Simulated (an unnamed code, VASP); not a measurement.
## C in VASP and in the unnamed code

File INCAR:

```
SYSTEM = C
  PREC = Accurate
  ENCUT = 520
  EDIFF = 1E-6
  ISMEAR = 0
  SIGMA = 0.03
  LREAL = .FALSE.
  LASPH = .TRUE.
  NELM = 60
  ALGO = Normal
  ISIF = 2
  LWAVE = .FALSE.
  LCHARG = .FALSE.
  GGA = PS
  IVDW = 12
  NBANDS = 11
```

KPOINTS

```
Automatic mesh
0
G
  18 18 18
  0 0 0
```

Contents of POSCAR:

```
C
1.0
    0.0000000000      2.1218538482      3.5219665313
    1.2258637193      0.0000000000      3.5219665313
    1.2258637193      2.1218538482      0.0000000000
C
2
Direct
    0.1667066167      0.8332933833      0.1667066167
    0.8332933833      0.1667066167      0.8332933833
```

Input for the unnamed code:

```yaml
crystal:
  lattice:
    - [0.0, 2.1218538482, 3.5219665313]
    - [1.2258637193, 0.0, 3.5219665313]
    - [1.2258637193, 2.1218538482, 0.0]
  atoms:
    - { symbol: C, position: [0.1667066167, 0.8332933833, 0.1667066167] }
    - { symbol: C, position: [0.8332933833, 0.1667066167, 0.8332933833] }
basis:
  ecutwfc: 520.0
kpoints:
  mp_grid: { grid: [18, 18, 18] }
hamiltonian:
  xc: pbesol
  pseudopotentials: { kind: paw, paw: { folder: soft_1 } }
  dispersion: d3bj
scf:
  occupations: { method: gaussian, width: 0.03 }
output:
  forces: true
  stress: true
  eigenvalues: true
```

Change from the starting cell: volume 9.161 Å^3 an atom, stretch along c over the lengths across it, relative to the relaxed cell 1.0625.

Alike in both runs: task single point; functional PBEsol; dispersion D3(BJ); k mesh 18 × 18 × 18; occupations gaussian, width 0.03 eV; no spin polarisation.

|  | VASP | unnamed code |
| --- | --- | --- |
| version | VASP 6.6.1 | unnamed code |
| potentials or method | VASP PAW PBE potentials, release 64 (C) | scalar-relativistic, plane waves, PAW |
| plane-wave cutoff (eV) | 520 | 520 |
| valence electrons in the cell | 8 | 8 |

The unnamed code gave:

```
gap on the k mesh at the Fermi level (eV)                     : 0.06
least direct gap on the mesh (eV)                             : 0.12
pressure (GPa)                                                : 2.1
traceless stress, the component that is largest in VASP (GPa) : -3.50
rms of the force components (eV/Å)                            : 0.003
```

Task: Which values does VASP return?

Result: gap on the k mesh at the Fermi level (eV): 0.06; least direct gap on the mesh (eV): 0.12; pressure (GPa): 2.7; traceless stress, the component that is largest in VASP (GPa): -4.29; rms of the force components (eV/Å): 0.003.

VASP's potentials were made for PBE, not for PBEsol, and the unnamed code warns of the same on its side. Atom by atom the forces differ by 0.000 eV/Å (rms over components).

Time and hardware:

- unnamed code: 20 s of wall time on 1 thread of an Arm Neoverse N1, started by `dft run input.yaml --threads 1 --pin off --max-ram 2048MiB --backend cpu --events-out ev --progress --plain --runs-dir out`.

Each time is that of a single run on a shared host, so it is rough. A run may also have computed things that aren't shown. The unnamed code was a development build. These times show the scale of the cost.
